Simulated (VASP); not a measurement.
# SiO3 (P-62m) in VASP: single point with PBE

Aim: the single point of SiO3 with PBE.

Everything below comes from runs of VASP 6.6.1. Logs are shortened: lines on timing, memory, paths and dates and some standing lists are left out, and cuts for length are marked.

## 1. The cell of the first run

The typed cell holds 8 atoms: a = 5.654 Å, b = 5.654 Å, c = 4.721 Å, α = 90.00°, β = 90.00°, γ = 120.00°.

The cell was generated, and may not be a known phase.

## 2. Single point, PBE

INCAR reads:

```
SYSTEM = SiO3
PREC     = Accurate       ! precision mode
ENCUT    = 600            ! plane-wave cutoff, eV
EDIFF    = 1E-6           ! SCF threshold, eV
ISMEAR   = 0              ! smearing method
SIGMA    = 0.2            ! smearing width, eV
LREAL    = .False.        ! projectors in reciprocal space
LASPH    = .True.         ! aspherical terms in the spheres
NELM     = 120            ! most SCF steps
ALGO     = Normal         ! electronic algorithm
ISIF     = 2              ! what is computed and relaxed
LWAVE    = .False.        ! write WAVECAR
LCHARG   = .True.         ! write CHGCAR
GGA      = PE             ! functional
LELF     = .True.         ! ELF
LVHAR    = .True.       
NBANDS   = 32             ! bands
GGA_COMPAT= .False.
```

KPOINTS reads:

```
regular mesh
0
Gamma
  4 4 4
  0 0 0
```

POSCAR reads:

```
SiO3
1.0
    5.6540524642      0.0000000000      0.0000000000
   -2.8270262321      4.8965530683      0.0000000000
    0.0000000000      0.0000000000      4.7210177599
Si O
2 6
Direct
    0.3333333333      0.6666666667      0.0000000000
    0.6666666667      0.3333333333      0.0000000000
    0.4997070225      0.0000000000      0.0000000000
    0.0000000000      0.4997070225      0.0000000000
    0.5002929775      0.5002929775      0.0000000000
    0.0000000000      0.0000000000      0.1662269999
    0.0000000000      0.0000000000      0.8337730001
    0.0000000000      0.0000000000      0.5000000000
```

Potentials or basis: VASP PAW PBE potentials, release 64 (Si, O).

Started as:

```bash
> cat potpaw_PBE.64/Si/POTCAR potpaw_PBE.64/O/POTCAR > POTCAR
> mpirun -np 1 vasp_std > vasp.out
```

OUTCAR:

```text
SYSTEM = SiO3
   PREC = Accurate
   ENCUT = 600
   EDIFF = 1E-6
   ISMEAR = 0
   LREAL = .False.
   LASPH = .True.
   NELM = 120
   ISIF = 2
   GGA = PE

 ion  position               nearest neighbor table
   1  0.333  0.667  0.000-   3 1.63   4 1.63   5 1.63
   2  0.667  0.333  0.000-   3 1.63   4 1.63   5 1.63
   3  0.500  0.000  0.000-   1 1.63   2 1.63
   4  0.000  0.500  0.000-   2 1.63   1 1.63
   5  0.500  0.500  0.000-   2 1.63   1 1.63
   6  0.000  0.000  0.166-   7 1.57   8 1.58
   7  0.000  0.000  0.834-   6 1.57   8 1.58
   8  0.000  0.000  0.500-   6 1.58   7 1.58

  LATTYP: Found a hexagonal cell.
 ALAT       =     5.6540524642
 C/A-ratio  =     0.8349794753

  Lattice vectors:

 A1 = (   5.6540524642,   0.0000000000,   0.0000000000)
 A2 = (  -2.8270262321,   4.8965530683,   0.0000000000)
 A3 = (   0.0000000000,   0.0000000000,   4.7210177599)

Analysis of symmetry for initial positions (statically):
=====================================================================
 Subroutine PRICEL returns:
 Original cell was already a primitive cell.

 Routine SETGRP: Setting up the symmetry group for a
 hexagonal supercell.

 Subroutine GETGRP returns: Found 12 space group operations
 (whereof 12 operations were pure point group operations)
 out of a pool of 24 trial point group operations.

The static configuration has the point symmetry D_3h.

Analysis of symmetry for dynamics (positions and initial velocities):
=====================================================================
 Subroutine PRICEL returns:
 Original cell was already a primitive cell.

 Routine SETGRP: Setting up the symmetry group for a
 hexagonal supercell.

 Subroutine GETGRP returns: Found 12 space group operations
 (whereof 12 operations were pure point group operations)
 out of a pool of 24 trial point group operations.

The dynamic configuration has the point symmetry D_3h.

 Subroutine INISYM returns: Found 12 space group operations
 (whereof 12 operations are pure point group operations),
 and found     1 'primitive' translations

----------------------------------------------------------------------------------------

                                     Primitive cell

  volume of cell :     130.7031

  direct lattice vectors                    reciprocal lattice vectors
     5.654052464  0.000000000  0.000000000     0.176864294  0.102112648  0.000000000
    -2.827026232  4.896553068  0.000000000     0.000000000  0.204225296  0.000000000
     0.000000000  0.000000000  4.721017760     0.000000000  0.000000000  0.211818733

  length of vectors
     5.654052464  5.654052464  4.721017760     0.204225296  0.204225296  0.211818733

  position of ions in fractional coordinates (direct lattice)
     0.333333333  0.666666667  0.000000000
     0.666666667  0.333333333  0.000000000
     0.499707022  0.000000000  0.000000000
     0.000000000  0.499707022  0.000000000
     0.500292978  0.500292978  0.000000000
     0.000000000  0.000000000  0.166227000
     0.000000000  0.000000000  0.833773000
     0.000000000  0.000000000  0.500000000

  ion indices of the primitive-cell ions
   primitive index   ion index
                 1           1
                 2           2
                 3           3
                 4           4
                 5           5
                 6           6
                 7           7
                 8           8

----------------------------------------------------------------------------------------

 KPOINTS: regular mesh

Automatic generation of k-mesh.
 Grid dimensions read from file:
 generate k-points for:    4    4    4

 Generating k-lattice:

  Cartesian coordinates                     Fractional coordinates (reciprocal lattice)
     0.044216074  0.025528162  0.000000000     0.250000000  0.000000000  0.000000000
     0.000000000  0.051056324  0.000000000     0.000000000  0.250000000  0.000000000
     0.000000000  0.000000000  0.052954683     0.000000000  0.000000000  0.250000000

  Length of vectors
     0.051056324  0.051056324  0.052954683

  Shift w.r.t. Gamma in fractional coordinates (k-lattice)
     0.000000000  0.000000000  0.000000000

 Subroutine IBZKPT returns following result:
 ===========================================

 Found     12 irreducible k-points:

 Following reciprocal coordinates:
            Coordinates               Weight
  0.000000  0.000000  0.000000      1.000000
  0.250000  0.000000  0.000000      6.000000
  0.500000  0.000000  0.000000      3.000000
  0.250000  0.250000  0.000000      6.000000
  0.000000  0.000000  0.250000      2.000000
  0.250000  0.000000  0.250000     12.000000
  0.500000  0.000000  0.250000      6.000000
  0.250000  0.250000  0.250000     12.000000
  0.000000  0.000000  0.500000      1.000000
  0.250000  0.000000  0.500000      6.000000
  0.500000  0.000000  0.500000      3.000000
  0.250000  0.250000  0.500000      6.000000
   k-points           NKPTS =     12   k-points in BZ     NKDIM =     12   number of bands    NBANDS=     32
   number of dos      NEDOS =    301   number of ions     NIONS =      8
   total plane-waves  NPLWV =  92160
   dimension x,y,z NGX =    48 NGY =   48 NGZ =   40
   dimension x,y,z NGXF=    96 NGYF=   96 NGZF=   80
   ions per type =               2   6
   NGX,Y,Z   is equivalent  to a cutoff of  14.11, 14.11, 14.09 a.u.
   NGXF,Y,Z  is equivalent  to a cutoff of  28.23, 28.23, 28.17 a.u.
 SYSTEM =  SiO3
   PREC   = accura    normal or accurate (medium, high low for compatibility)
   ISTART =      0    job   : 0-new  1-cont  2-samecut
   ICHARG =      2    charge: 1-file 2-atom 10-const
   ISPIN  =      1    spin polarized calculation?
   LNONCOLLINEAR =      F non collinear calculations
   LSORBIT =      F    spin-orbit coupling
   LASPH  =      T    aspherical Exc in radial PAW
   ENCUT  =  600.0 eV  44.10 Ry    6.64 a.u.  11.29 11.29  9.43*2*pi/ulx,y,z
   NELM   =    120;   NELMIN=  2; NELMDL= -5     # of ELM steps
   EDIFF  = 0.1E-05   stopping-criterion for ELM
   LREAL  =      F    real-space projection
   EDIFFG = 0.1E-04   stopping-criterion for IOM
   NSW    =      0    number of steps for IOM
   IBRION =     -1    ionic relax: 0-MD 1-quasi-New 2-CG
   NFREE  =      0    steps in history (QN), initial steepest desc. (CG)
   ISIF   =      2    stress and relaxation
   ISYM   =      2    0-nonsym 1-usesym 2-fastsym
   POTIM  = 0.5000    time-step for ionic-motion
   TEBEG  =    0.0;   TEEND  =   0.0 temperature during run
   PSTRESS=    0.0 pullay stress
   NELECT =      44.0000    total number of electrons
   NUPDOWN=      -1.0000    fix difference up-down
   EMIN   =  10.00;   EMAX   =-10.00  energy-range for DOS
   EFERMI =   0.00;   METHOD = LEGACY
   ISMEAR =     0;   SIGMA  =   0.20  broadening in eV -4-tet -1-fermi 0-gaus
   EFERMI_NEDOS =   21; number of points for ismear=-14 and -15
   IALGO  =     38    algorithm
   IMIX   =      4    mixing-type and parameters
     AMIX     =   0.40;   BMIX     =  1.00
     AMIX_MAG =   1.60;   BMIX_MAG =  1.00
  volume/ion in A,a.u.               =      16.34       110.25
  Fermi-wavevector in a.u.,A,eV,Ry     =   1.138843  2.152101 17.646249  1.296963
  Thomas-Fermi vector in A             =   2.275547
   LORBIT       =      0    0 simple, 1 ext, 2 COOP (PROOUT), +10 PAW based schemes
   GGA     = PE    functional components
   LHFCALC =     F    Hartree Fock is set to
   AEXX    =    0.0000 exact exchange contribution
   IVDW    =     0    specifies the selected vdW correction
   LEPSILON=     F    determine dielectric tensor
   LRPA    =     F    only Hartree local field effects (RPA)
 non-spin polarized calculation
 Gauss-broadening in eV      SIGMA  =   0.20
  energy-cutoff  :      600.00
  volume of cell :      130.70
 maximum number of plane-waves:      4393
 NGX is ok and might be reduce to    48

 number of electron      44.0000017 magnetization

 Free energy of the ion-electron system (eV)
  ---------------------------------------------------
  ext. energy  EPLUGINS =         0.00000000
  ---------------------------------------------------
  free energy    TOTEN  =       -44.65934898 eV

  energy without entropy =      -44.51950451  energy(sigma->0) =      -44.58942674

 E-fermi :   2.1004     XC(G=0):  -8.0550

 val. band max:        2.0626296345   @ k =   0.5000   0.0000   0.2500
 cond. band min:       2.2246806839   @ k =   0.2500   0.0000   0.5000
 fundamental gap:      0.1620510494
 Fermi energy:         2.1003703953

 k-point     1 :       0.0000    0.0000    0.0000
  band No.  band energies     occupation
      1     -20.7296      2.00000
      2     -19.8664      2.00000
      3     -19.5288      2.00000
      4     -19.5288      2.00000
      5     -15.1639      2.00000
      6     -15.1038      2.00000
[... 24 lines left out ...]
     31      10.4902      0.00000
     32      11.0764      0.00000

 k-point     2 :       0.2500    0.0000    0.0000
  band No.  band energies     occupation
      1     -20.5946      2.00000
      2     -19.8957      2.00000
      3     -19.6931      2.00000
      4     -19.5313      2.00000
      5     -15.1678      2.00000
      6     -15.1030      2.00000
[... 24 lines left out ...]
     31       9.5964      0.00000
     32      10.3597      0.00000
[... 313 lines left out ...]
     31       9.6195      0.00000
     32       9.8506      0.00000

 k-point    12 :       0.2500    0.2500    0.5000
  band No.  band energies     occupation
      1     -20.3385      2.00000
      2     -19.9605      2.00000
      3     -19.5504      2.00000
      4     -18.7394      2.00000
      5     -18.6721      2.00000
      6     -10.5410      2.00000
[... 24 lines left out ...]
     31       9.1668      0.00000
     32       9.5701      0.00000

------------------------ aborting loop because EDIFF is reached ----------------------------------------

  FORCE on cell =-STRESS in cart. coord.  units (eV):
  Direction    XX          YY          ZZ          XY          YZ          ZX
  --------------------------------------------------------------------------------------
  -------------------------------------------------------------------------------------
  Total        0.5347051      0.5347051      0.0061217     -0.0000000     -0.0000000      0.0000000
  in kB        6.5544907      6.5544907      0.0750409     -0.0000000     -0.0000000      0.0000000
  external PRESSURE =       4.3946741 kB  Pullay stress =       0.0000000 kB

 VOLUME and BASIS-vectors are now :
 -----------------------------------------------------------------------------
  energy-cutoff  :      600.00
  volume of cell :      130.70
      direct lattice vectors                 reciprocal lattice vectors
     5.654052464  0.000000000  0.000000000     0.176864294  0.102112648  0.000000000
    -2.827026232  4.896553068  0.000000000     0.000000000  0.204225296  0.000000000
     0.000000000  0.000000000  4.721017760     0.000000000  0.000000000  0.211818733

 POSITION                                       TOTAL-FORCE (eV/Angst)
 -----------------------------------------------------------------------------------
     -0.00000      3.26437      0.00000         0.000000      0.000000      0.000000
      2.82703      1.63218      0.00000         0.000000     -0.000000      0.000000
      2.82537      0.00000      0.00000         0.003776      0.000000      0.000000
     -1.41268      2.44684      0.00000        -0.001888      0.003270     -0.000000
      1.41434      2.44971      0.00000        -0.001888     -0.003270      0.000000
      0.00000      0.00000      0.78476         0.000000     -0.000000      0.057444
      0.00000      0.00000      3.93626         0.000000      0.000000     -0.057444
      0.00000      0.00000      2.36051         0.000000      0.000000      0.000000
 -----------------------------------------------------------------------------------
    total drift:                               -0.000000     -0.000001     -0.000000

  FREE ENERGIE OF THE ION-ELECTRON SYSTEM (eV)
  ---------------------------------------------------
  free  energy   TOTEN  =       -44.6593489761 eV

  energy  without entropy=      -44.5195045051  energy(sigma->0) =      -44.58942674
```

It took 73 s on 1 thread of Intel Xeon 8481C, shared host; peak memory 0.29 GiB.

What came out:

```yaml
Free_energy: -44.6593 eV
Pressure: 0.4 GPa
Largest_force: 0.057 eV/Å
Band_gap_on_the_k_mesh: zero (bands 22 and 23 overlap by 1.83 eV)
```

Forces on the atoms (eV/Å):
```
Si   0.000  0.000  0.000
Si   0.000  0.000  0.000
O    0.004  0.000  0.000
O   -0.002  0.003  0.000
O   -0.002 -0.003  0.000
O    0.000  0.000  0.057
O    0.000  0.000 -0.057
O    0.000  0.000  0.000
```

The gap in the log of VASP goes by the Fermi energy; the results here count the filled bands.